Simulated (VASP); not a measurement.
Here is a VASP 6.6.1 calculation.

The input INCAR:

```
PREC = Accurate
ENCUT = 600
EDIFF = 1E-6
ISMEAR = 0
SIGMA = 0.01
LREAL = Auto
LASPH = T
NELM = 120
ALGO = Normal
ISIF = 2
LWAVE = F
LCHARG = F
GGA = PE
NBANDS = 120
GGA_COMPAT = F
```

The input KPOINTS:

```
regular mesh
0
Gamma
  1 1 1
```

The input POSCAR:

```
SiO2
1.0
   -2.5104095144      4.3481568267      5.5092742089
    5.0208190287      0.0000000000      5.5092742089
    5.0208190287      8.6963136534      0.0000000000
Si O
12 24
Direct
    0.4049039989      0.9284293344      0.0357853328
    0.9049039989      0.4284293344      0.2857853328
    0.0000000000      0.0000000000      0.2617626678
    0.5000000000      0.5000000000      0.0117626678
    0.0950960011      0.5715706656      0.4524519994
    0.5950960011      0.0715706656      0.2024519994
    0.4049039989      0.9284293344      0.5357853328
    0.9049039989      0.4284293344      0.7857853328
    0.0000000000      0.0000000000      0.7617626678
    0.5000000000      0.5000000000      0.5117626678
    0.0950960011      0.5715706656      0.9524519994
    0.5950960011      0.0715706656      0.7024519994
    0.0622038011      0.4766466984      0.3409666961
    0.5622038011      0.9766466984      0.0909666961
    0.0640233197      0.8081605130      0.3886982948
    0.5640233197      0.3081605130      0.1386982948
    0.1820486283      0.0234685378      0.1161971344
    0.6820486283      0.5234685378      0.3661971344
    0.3179513717      0.4765314622      0.4689557175
    0.8179513717      0.9765314622      0.2189557175
    0.4359766803      0.6918394870      0.0747902112
    0.9359766803      0.1918394870      0.3247902112
    0.4377961989      0.0233533016      0.3603919458
    0.9377961989      0.5233533016      0.1103919458
    0.0622038011      0.4766466984      0.8409666961
    0.5622038011      0.9766466984      0.5909666961
    0.0640233197      0.8081605130      0.8886982948
    0.5640233197      0.3081605130      0.6386982948
    0.1820486283      0.0234685378      0.6161971344
    0.6820486283      0.5234685378      0.8661971344
    0.3179513717      0.4765314622      0.9689557175
    0.8179513717      0.9765314622      0.7189557175
    0.4359766803      0.6918394870      0.5747902112
    0.9359766803      0.1918394870      0.8247902112
    0.4377961989      0.0233533016      0.8603919458
    0.9377961989      0.5233533016      0.6103919458
```

Potentials or basis: VASP PAW PBE potentials, release 64 (Si, O).

Run with:

```console
$ cat potpaw_PBE.64/Si/POTCAR potpaw_PBE.64/O/POTCAR > POTCAR
$ mpirun -np 1 vasp_gam > vasp.out
```

Task: Estimate the largest force.

Result: 0.111 eV/Å.

Task: Estimate the pressure.

Result: -0.4 GPa.

Task: What does it give for the band gap on the k mesh?

Result: 5.82 eV.

Forces in eV/Å, atoms in the order of the input:
```
Si  -0.005  0.032 -0.001
Si  -0.005  0.032 -0.001
Si   0.020 -0.012 -0.008
Si   0.020 -0.012 -0.008
Si  -0.045 -0.020  0.018
Si  -0.045 -0.020  0.018
Si  -0.005  0.032 -0.001
Si  -0.005  0.032 -0.001
Si   0.020 -0.012 -0.008
Si   0.020 -0.012 -0.008
Si  -0.045 -0.020  0.018
Si  -0.045 -0.020  0.018
O   -0.017 -0.011  0.001
O   -0.017 -0.011  0.001
O   -0.017  0.034  0.017
O   -0.017  0.034  0.017
O   -0.032  0.007 -0.024
O   -0.032  0.007 -0.024
O    0.098  0.037  0.007
O    0.098  0.037  0.007
O   -0.007 -0.110 -0.010
O   -0.007 -0.110 -0.010
O    0.005  0.044  0.001
O    0.005  0.044  0.001
O   -0.017 -0.011  0.001
O   -0.017 -0.011  0.001
O   -0.017  0.034  0.017
O   -0.017  0.034  0.017
O   -0.032  0.007 -0.024
O   -0.032  0.007 -0.024
O    0.098  0.037  0.007
O    0.098  0.037  0.007
O   -0.007 -0.110 -0.010
O   -0.007 -0.110 -0.010
O    0.005  0.044  0.001
O    0.005  0.044  0.001
```

Caveat: the k points lie up to 0.92 Å⁻¹ apart. A k mesh can miss the band edges.

Cost: the PBE single point behind this (36 atoms in its input) took 4.3 min on one MPI rank of Intel Xeon 8259CL. The host was shared with other jobs.
